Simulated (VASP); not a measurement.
# Yb2C2N in VASP: density of states with PBE

Aim: the density of states of Yb2C2N with PBE.

All numbers are computed with VASP 6.6.1; they aren't measurements. Logs are shortened: lines on timing, memory, paths and dates and some standing lists are left out, and cuts for length are marked.

### Step 1. The cell of the first run

The typed cell holds 5 atoms: a = 3.463 Å, b = 3.463 Å, c = 6.167 Å, α = 90.00°, β = 90.00°, γ = 60.00°.

### Step 2. Density of states, PBE

Contents of POSCAR:

```
Yb2C2N
1.0
    1.7316418400      2.9992904100      0.0000000000
   -1.7316418400      2.9992904100      0.0000000000
    0.0000000000      0.0000000000      6.1668737800
N C Yb
1 2 2
Direct
    0.0000000000      0.0000000000      0.0000000000
    0.3333000000      0.3334000000      0.6200000000
    0.6667000000      0.6666000000      0.3800000000
    0.3333000000      0.3334000000      0.2900000000
    0.6667000000      0.6666000000      0.7100000000
```

Contents of INCAR.step1:

```
ALGO = Normal
EDIFF = 1E-7
ENCUT = 520
GGA = PE
ISIF = 2
ISMEAR = -1
LASPH = T
LCHARG = T
LMAXMIX = 6
LREAL = F
LWAVE = F
NBANDS = 38
NELM = 100
PREC = Accurate
SIGMA = 0.1
```

Contents of KPOINTS.step1:

```
k-points
0
Gamma
  7 7 4
```

Contents of INCAR.step2:

```
ALGO = Normal
EDIFF = 1E-7
ENCUT = 520
GGA = PE
ICHARG = 11
ISIF = 2
ISMEAR = -5
LASPH = T
LCHARG = F
LMAXMIX = 6
LORBIT = 10
LREAL = F
LWAVE = F
NEDOS = 1001
NELM = 100
PREC = Accurate
SIGMA = 0.1
```

Contents of KPOINTS.step2:

```
k-points
0
Gamma
  11 11 6
```

Potentials or basis: VASP PAW PBE potentials, release 64 (N, C, Yb).

Command:

```sh
cat potpaw_PBE.64/N/POTCAR potpaw_PBE.64/C/POTCAR potpaw_PBE.64/Yb/POTCAR > POTCAR
cp INCAR.step1 INCAR
cp KPOINTS.step1 KPOINTS
mpirun -np 1 vasp_std > vasp.out
cp INCAR.step2 INCAR
cp KPOINTS.step2 KPOINTS
mpirun -np 1 vasp_std > vasp.out
```

OUTCAR:

```text
EDIFF = 1E-7
   ENCUT = 520
   GGA = PE
   ICHARG = 11
   ISIF = 2
   ISMEAR = -5
   LASPH = T
   LORBIT = 10
   LREAL = F
   NELM = 100
   PREC = Accurate

 ion  position               nearest neighbor table
   1  0.000  0.000  0.000-   5 2.68   4 2.68   5 2.68   4 2.68   5 2.68   4 2.68
   2  0.333  0.333  0.620-   4 2.04   5 2.07   5 2.07   5 2.08
   3  0.667  0.667  0.380-   5 2.04   4 2.07   4 2.07   4 2.08
   4  0.333  0.333  0.290-   2 2.04   3 2.07   3 2.07   3 2.08   1 2.68   1 2.68   1 2.68   5 3.27
                             5 3.27   5 3.27
   5  0.667  0.667  0.710-   3 2.04   2 2.07   2 2.07   2 2.08   1 2.68   1 2.68   1 2.68   4 3.27
                             4 3.27   4 3.27

  LATTYP: Found a hexagonal cell.
 ALAT       =     3.4632826084
 C/A-ratio  =     1.7806441106

  Lattice vectors:

 A1 = (   1.7316418400,  -2.9992904100,   0.0000000000)
 A2 = (   1.7316418400,   2.9992904100,   0.0000000000)
 A3 = (   0.0000000000,   0.0000000000,   6.1668737800)

Analysis of symmetry for initial positions (statically):
=====================================================================
 Subroutine PRICEL returns:
 Original cell was already a primitive cell.

 Routine SETGRP: Setting up the symmetry group for a
 hexagonal supercell.

 Subroutine GETGRP returns: Found  4 space group operations
 (whereof  4 operations were pure point group operations)
 out of a pool of 24 trial point group operations.

The static configuration has the point symmetry C_2h.

Analysis of symmetry for dynamics (positions and initial velocities):
=====================================================================
 Subroutine PRICEL returns:
 Original cell was already a primitive cell.

 Routine SETGRP: Setting up the symmetry group for a
 hexagonal supercell.

 Subroutine GETGRP returns: Found  4 space group operations
 (whereof  4 operations were pure point group operations)
 out of a pool of 24 trial point group operations.

The dynamic configuration has the point symmetry C_2h.

 Subroutine INISYM returns: Found  4 space group operations
 (whereof  4 operations are pure point group operations),
 and found     1 'primitive' translations

----------------------------------------------------------------------------------------

                                     Primitive cell

  volume of cell :      64.0577

  direct lattice vectors                    reciprocal lattice vectors
     1.731641840  2.999290410  0.000000000     0.288743312  0.166706098  0.000000000
    -1.731641840  2.999290410  0.000000000    -0.288743312  0.166706098  0.000000000
     0.000000000  0.000000000  6.166873780     0.000000000  0.000000000  0.162156716

  length of vectors
     3.463282608  3.463282608  6.166873780     0.333412092  0.333412092  0.162156716

  position of ions in fractional coordinates (direct lattice)
     0.000000000  0.000000000  0.000000000
     0.333300000  0.333400000  0.620000000
     0.666700000  0.666600000  0.380000000
     0.333300000  0.333400000  0.290000000
     0.666700000  0.666600000  0.710000000

  ion indices of the primitive-cell ions
   primitive index   ion index
                 1           1
                 2           2
                 3           3
                 4           4
                 5           5

----------------------------------------------------------------------------------------

 KPOINTS: k-points

Automatic generation of k-mesh.
 Grid dimensions read from file:
 generate k-points for:   11   11    6

 Generating k-lattice:

  Cartesian coordinates                     Fractional coordinates (reciprocal lattice)
     0.026249392  0.015155100  0.000000000     0.090909091  0.000000000  0.000000000
    -0.026249392  0.015155100  0.000000000     0.000000000  0.090909091  0.000000000
     0.000000000  0.000000000  0.027026119     0.000000000  0.000000000  0.166666667

  Length of vectors
     0.030310190  0.030310190  0.027026119

  Shift w.r.t. Gamma in fractional coordinates (k-lattice)
     0.000000000  0.000000000  0.000000000

 TETIRR: Found   2174 inequivalent tetrahedra from     4356

 Subroutine IBZKPT returns following result:
 ===========================================

 Found    204 irreducible k-points:

 Following reciprocal coordinates:
            Coordinates               Weight
  0.000000  0.000000  0.000000      1.000000
  0.090909 -0.000000  0.000000      4.000000
 -0.000000  0.090909  0.000000      2.000000
  0.181818  0.000000  0.000000      4.000000
  0.000000  0.181818  0.000000      2.000000
  0.272727 -0.000000  0.000000      4.000000
[... 16 lines left out ...]
 -0.454545  0.090909  0.000000      4.000000
 -0.090909  0.454545  0.000000      2.000000
 [... further k-points ...]
   k-points           NKPTS =    204   k-points in BZ     NKDIM =    204   number of bands    NBANDS=     36
   number of dos      NEDOS =   1001   number of ions     NIONS =      5
   total plane-waves  NPLWV =  37632
   dimension x,y,z NGX =    28 NGY =   28 NGZ =   48
   dimension x,y,z NGXF=    56 NGYF=   56 NGZF=   96
   ions per type =               1   2   2
   NGX,Y,Z   is equivalent  to a cutoff of  13.44, 13.44, 12.94 a.u.
   NGXF,Y,Z  is equivalent  to a cutoff of  26.88, 26.88, 25.88 a.u.
 SYSTEM =  unknown system
   PREC   = accura    normal or accurate (medium, high low for compatibility)
   ISTART =      0    job   : 0-new  1-cont  2-samecut
   ICHARG =     11    charge: 1-file 2-atom 10-const
   ISPIN  =      1    spin polarized calculation?
   LNONCOLLINEAR =      F non collinear calculations
   LSORBIT =      F    spin-orbit coupling
   LASPH  =      T    aspherical Exc in radial PAW
   ENCUT  =  520.0 eV  38.22 Ry    6.18 a.u.   6.44  6.44 11.47*2*pi/ulx,y,z
   NELM   =    100;   NELMIN=  2; NELMDL=  0     # of ELM steps
   EDIFF  = 0.1E-06   stopping-criterion for ELM
   LREAL  =      F    real-space projection
   EDIFFG = 0.1E-05   stopping-criterion for IOM
   NSW    =      0    number of steps for IOM
   IBRION =     -1    ionic relax: 0-MD 1-quasi-New 2-CG
   NFREE  =      0    steps in history (QN), initial steepest desc. (CG)
   ISIF   =      2    stress and relaxation
   ISYM   =      2    0-nonsym 1-usesym 2-fastsym
   POTIM  = 0.5000    time-step for ionic-motion
   TEBEG  =    0.0;   TEEND  =   0.0 temperature during run
   PSTRESS=    0.0 pullay stress
   NELECT =      61.0000    total number of electrons
   NUPDOWN=      -1.0000    fix difference up-down
   EMIN   =  10.00;   EMAX   =-10.00  energy-range for DOS
   EFERMI =   0.00;   METHOD = LEGACY
   ISMEAR =    -5;   SIGMA  =   0.10  broadening in eV -4-tet -1-fermi 0-gaus
   EFERMI_NEDOS =   21; number of points for ismear=-14 and -15
   IALGO  =     38    algorithm
   IMIX   =      4    mixing-type and parameters
     AMIX     =   0.40;   BMIX     =  1.00
     AMIX_MAG =   1.60;   BMIX_MAG =  1.00
  volume/ion in A,a.u.               =      12.81        86.46
  Fermi-wavevector in a.u.,A,eV,Ry     =   1.610624  3.043638 35.295015  2.594110
  Thomas-Fermi vector in A             =   2.706145
   LORBIT       =     10    0 simple, 1 ext, 2 COOP (PROOUT), +10 PAW based schemes
   GGA     = PE    functional components
   LHFCALC =     F    Hartree Fock is set to
   AEXX    =    0.0000 exact exchange contribution
   IVDW    =     0    specifies the selected vdW correction
   LEPSILON=     F    determine dielectric tensor
   LRPA    =     F    only Hartree local field effects (RPA)
 non-spin polarized calculation
 Fermi weights with tetrahedron method with Bloechl corrections
  energy-cutoff  :      520.00
  volume of cell :       64.06
 maximum number of plane-waves:      1762
 NGX is ok and might be reduce to    28

 number of electron      60.9999992 magnetization

 Free energy of the ion-electron system (eV)
  ---------------------------------------------------
  ext. energy  EPLUGINS =         0.00000000
  ---------------------------------------------------
  free energy    TOTEN  =       -26.79354406 eV

  energy without entropy =      -26.79354406  energy(sigma->0) =      -26.79354406

 E-fermi :   2.6220     XC(G=0): -11.9467

 val. band max:        2.6715717980   @ k =   0.4545  -0.1818   0.3333
 cond. band min:       2.6143186478   @ k =   0.1818   0.0909   0.5000
 fundamental gap:     -0.0572531503
 Fermi energy:         2.6219534601

 k-point     1 :       0.0000    0.0000    0.0000
  band No.  band energies     occupation
      1     -48.1354      2.00000
      2     -48.0731      2.00000
      3     -21.0736      2.00000
      4     -20.2117      2.00000
      5     -20.2105      2.00000
      6     -20.0447      2.00000
[... 28 lines left out ...]
     35       8.1547      0.00000
     36       8.4564      0.00000

 k-point     2 :       0.0909   -0.0000    0.0000
  band No.  band energies     occupation
      1     -48.1316      2.00000
      2     -48.0715      2.00000
      3     -21.0582      2.00000
      4     -20.2951      2.00000
      5     -20.2295      2.00000
      6     -20.1016      2.00000
[... 28 lines left out ...]
     35       8.2526      0.00000
     36       8.5669      0.00000

 k-point     3 :      -0.0000    0.0909    0.0000
  band No.  band energies     occupation
      1     -48.1316      2.00000
      2     -48.0715      2.00000
      3     -21.0582      2.00000
      4     -20.2943      2.00000
      5     -20.2303      2.00000
      6     -20.1010      2.00000
[... 28 lines left out ...]
     35       8.2516      0.00000
     36       8.5797      0.00000
[... 742 lines left out ...]
 k-point    23 :      -0.4545    0.0909    0.0000
  band No.  band energies     occupation
      1     -48.0794      2.00000
      2     -48.0605      2.00000
      3     -21.0594      2.00000
      4     -21.0247      2.00000
      5     -20.4780      2.00000
      6     -20.3897      2.00000
[... 28 lines left out ...]
     35       8.0705      0.00000
     36       9.0926      0.00000

 k-point    24 :      -0.0909    0.4545    0.0000
  band No.  band energies     occupation
      1     -48.0794      2.00000
      2     -48.0605      2.00000
      3     -21.0584      2.00000
      4     -21.0245      2.00000
      5     -20.4787      2.00000
      6     -20.3895      2.00000
[... 28 lines left out ...]
     35       8.0746      0.00000
     36       9.1870      0.00000

 [... further k-points ...]
[... 5 lines left out ...]
  --------------------------------------------------------------------------------------
  -------------------------------------------------------------------------------------
  Total        9.3622274      9.3645913      5.6567111      0.0020539      0.0097240     -0.0168425
  in kB      234.1629186    234.2220445    141.4825697      0.0513719      0.2432104     -0.4212555
  external PRESSURE =     203.2891776 kB  Pullay stress =       0.0000000 kB

 VOLUME and BASIS-vectors are now :
 -----------------------------------------------------------------------------
  energy-cutoff  :      520.00
  volume of cell :       64.06
      direct lattice vectors                 reciprocal lattice vectors
     1.731641840  2.999290410  0.000000000     0.288743312  0.166706098  0.000000000
    -1.731641840  2.999290410  0.000000000    -0.288743312  0.166706098  0.000000000
     0.000000000  0.000000000  6.166873780     0.000000000  0.000000000  0.162156716

 POSITION                                       TOTAL-FORCE (eV/Angst)
 -----------------------------------------------------------------------------------
      0.00000      0.00000      0.00000        -0.000000      0.000000     -0.000000
     -0.00017      1.99963      3.82346         0.005490     -0.003170     -0.164417
      0.00017      3.99895      2.34341        -0.005490      0.003170      0.164417
     -0.00017      1.99963      1.78839         0.009769     -0.005640     -7.964015
      0.00017      3.99895      4.37848        -0.009769      0.005640      7.964015
 -----------------------------------------------------------------------------------
    total drift:                               -0.000000      0.000000     -0.000000

  FREE ENERGIE OF THE ION-ELECTRON SYSTEM (eV)
  ---------------------------------------------------
  free  energy   TOTEN  =       -26.7935440635 eV

  energy  without entropy=      -26.7935440635  energy(sigma->0) =      -26.79354406

 total charge

# of ion       s       p       d       f       tot
--------------------------------------------------
    1        1.299   2.115   0.000   0.000   3.414
    2        1.003   1.433   0.000   0.000   2.436
    3        1.003   1.433   0.000   0.000   2.436
    4        2.215   6.255   1.076  13.313  22.859
    5        2.215   6.255   1.076  13.313  22.859
--------------------------------------------------
tot          7.736  17.491   2.151  26.626  54.004
```

Run time: 10 min. Hardware: 1 thread of Intel Xeon 6975P-C (Granite Rapids), shared host; peak memory 0.54 GiB.

Results:

* Valence electrons inside the program's atomic spheres: N 3.41; C 2.44; Yb 22.86

Caveat: spin-orbit coupling is left out, which moves the levels of the heavy elements; without U or exact exchange the f levels are misplaced, which can close gaps and shift moments and volumes; tetrahedron occupations give inexact forces and stress in metals. Spin polarisation is off, so any magnetic state and its effect on volume and gap are missing.
